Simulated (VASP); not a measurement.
A run of VASP 6.6.1:

INCAR

```
SYSTEM = Si7B
  PREC = Accurate
  ENCUT = 500
  EDIFF = 1E-6
  ISMEAR = 0
  SIGMA = 0.1
  LREAL = .False.
  LASPH = .True.
  NELM = 120
  ALGO = Normal
  ISIF = 2
  LWAVE = .False.
  LCHARG = .False.
  GGA = PE
  NBANDS = 26
  GGA_COMPAT = .False.
```

Contents of KPOINTS:

```
Automatic mesh
0
Gamma
  6 6 6
  0 0 0
```

Contents of POSCAR:

```
Si7B
1.0
    5.0444302952      0.0000000000      0.0000000000
    0.0000000000      5.0444302952      0.0000000000
    0.0000000000      0.0000000000      5.0444302952
Si B
7 1
Direct
    0.2254480594      0.2254480594      0.2254480594
    0.0000000000      0.5000000000      0.5000000000
    0.5000000000      0.5000000000      0.0000000000
    0.5000000000      0.0000000000      0.5000000000
    0.7745519406      0.2254480594      0.7745519406
    0.7745519406      0.7745519406      0.2254480594
    0.2254480594      0.7745519406      0.7745519406
    0.0000000000      0.0000000000      0.0000000000
```

Potentials or basis: VASP PAW PBE potentials, release 64 (Si, B).

Run with:

```sh
$ cat potpaw_PBE.64/Si/POTCAR potpaw_PBE.64/B/POTCAR > POTCAR
$ mpirun -np 1 vasp_std > vasp.out
```

Hardware: 1 thread of Intel(R) Xeon(R) Processor (Emerald Rapids), on a shared host.

How long does it take, and how much memory?

Run time: 58 s on 1 thread of Intel(R) Xeon(R) Processor (Emerald Rapids) (shared host), peak memory 0.25 GiB. Counts: scf iterations 13, k points 20.
